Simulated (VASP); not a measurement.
RbLuO2, 4 atoms in the cell. It takes space group R-3m (No. 166, trigonal). Conventional cell: a = 3.385 Å, b = 3.385 Å, c = 19.233 Å, α = 90.00°, β = 90.00°, γ = 120.00°. Within 3.8 Å of Rb (site symmetry -3m) lie 6 O at 2.86 Å and 6 Rb at 3.39 Å and 6 Lu at 3.75 Å. Lu (site symmetry -3m) has 6 O at 2.25 Å within 3.0 Å. Within 3.0 Å of O (site symmetry 3m) lie 3 Lu at 2.25 Å and 3 Rb at 2.86 Å and 3 O at 2.98 Å. 

```yaml
Program: VASP 6.6.1
Task: single point
Functional: PBEsol
Potentials_or_basis: VASP PAW PBE potentials, release 64 (Rb_sv, Lu, O)
Cutoff: 600 eV
k_mesh: 6 × 6 × 6
Occupations: gaussian, width 0.1 eV
Spin: no spin polarisation
Dipole_correction: no
Further_INCAR_settings: ALGO = Normal; EDIFF = 1e-06; NBANDS = 31
```

Potentials or basis: VASP PAW PBE potentials, release 64 (Rb_sv, Lu, O).

Command:

```sh
$ cat potpaw_PBE.64/Rb_sv/POTCAR potpaw_PBE.64/Lu/POTCAR potpaw_PBE.64/O/POTCAR > POTCAR
$ mpirun -np 1 vasp_std > vasp.out
```

Hardware: 1 thread of Intel Xeon 8481C, with other jobs on the host.

Task: How long does it take, and how much memory?

Result: Run time: 7.5 min on 1 thread of Intel Xeon 8481C, with other jobs on the host, peak memory 0.4 GiB. Counts: scf iterations 15, k points 32.
